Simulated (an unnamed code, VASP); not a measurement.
# One calculation of CdS, two programs

```
Cd S
1.0
     4.26117    0.00000    0.00000
    -2.13058    3.69028    0.00000
     0.00000    0.00000    5.80417
Cd S
1 1
Direct
  0.00000 0.00000 0.44269
  0.66667 0.33333 0.43431
```

Alike in both runs: task relaxation of cell and atoms; functional revPBE; k mesh 7 × 7 × 5; occupations fermi-dirac, width 0.05 eV; no spin polarisation.

|  | VASP | unnamed code |
| --- | --- | --- |
| version | VASP 6.6.1 | unnamed code |
| potentials or method | VASP PAW PBE potentials, release 64 (Cd_sv_GW, S) | unnamed-code PAW |
| plane-wave cutoff (eV) | 630 | 420 |
| valence electrons in the cell | 26 | 26 |

```csv
,VASP,unnamed code,unnamed code less VASP
"gap on the k mesh at the Fermi level, each at its own relaxed structure (eV)",1.55,1.59,+0.045
relaxed volume (Å³/atom),46.07,50.58,+4.508
relaxed length of the cell vector where the two differ most in proportion (Å),5.805,6.361,+0.5566
```

VASP's potentials were made for PBE, not for revPBE. One of these differences is far larger than is usual between the two programs; its cause wasn't traced.

Noted on the unnamed code's run: odd divisions of the mesh miss points on the zone boundary, where band edges often lie, so the gap on the mesh can be too wide; the plane-wave basis is chosen anew once the cell has moved, so the energies of steps on either side of that aren't comparable.

Cost of the runs:

- unnamed code: 25 s of wall time on 2 threads of an Arm Neoverse V1, started by `dft run input.yaml --threads 2 --pin off --max-ram 5632MiB --backend cpu --events-out ev --progress --plain --runs-dir out`.

Each run was timed once on a shared host, so it is rough. The unnamed code's time covers its whole relaxation, of 8 steps. The unnamed code was a development build. These times show the scale of the cost.
